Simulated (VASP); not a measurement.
Input of a VASP 6.6.1 run:

Contents of INCAR:

```
ALGO     = Normal         # electronic algorithm
EDIFF    = 1E-6           # SCF threshold, eV
EDIFFG   = -0.08          # ionic threshold
ENCUT    = 600            # plane-wave cutoff, eV
GGA      = PE             # functional
IBRION   = 2              # ionic algorithm
ISIF     = 3              # what is computed and relaxed
ISMEAR   = 0              # smearing method
LASPH    = T              # aspherical terms in the spheres
LCHARG   = F              # write CHGCAR
LREAL    = F              # projectors in reciprocal space
LWAVE    = F              # write WAVECAR
NELM     = 80             # most SCF steps
NSW      = 36             # ionic steps
PREC     = Accurate       # precision mode
SIGMA    = 0.15           # smearing width, eV
```

Contents of KPOINTS:

```
k-points
0
Gamma
  4 4 4
```

File POSCAR:

```
Ga2O
1.0
    4.0207366300      0.0000000000      0.0000000000
    0.0000000000      3.1831458900      1.8707900200
    0.0000000000     -3.1831458900      1.8707900200
Ga O
2 1
Direct
    0.5000000000      0.4646668000      0.9645375800
    0.5000000000      0.9645375800      0.4646668000
    0.0000000000      0.2342529600      0.2342529600
```

Potentials or basis: VASP PAW PBE potentials, release 64 (Ga_d, O).

The run is started by

```sh
$ cat potpaw_PBE.64/Ga_d/POTCAR potpaw_PBE.64/O/POTCAR > POTCAR
$ mpirun -np 1 vasp_std > vasp.out
```

(1) Predict the relaxed volume.

(2) Predict the relaxed cell.

(3) Estimate the space group after relaxing (to 0.05 Å).

Answers

(1) 17.73 Å³/atom.

(2) a = 2.887 Å, b = 4.666 Å, c = 4.666 Å, α = 122.19°, β = 90.00°, γ = 90.00°.

(3) Amm2 (No. 38).

Caveat: the k points lie up to 0.54 Å⁻¹ apart in the final cell.

The PBE cell relaxation behind this (3 atoms in its input) needed 5.1 min on one MPI rank of AMD EPYC 7R13 (Zen 3). The host was shared, so the time is rough.
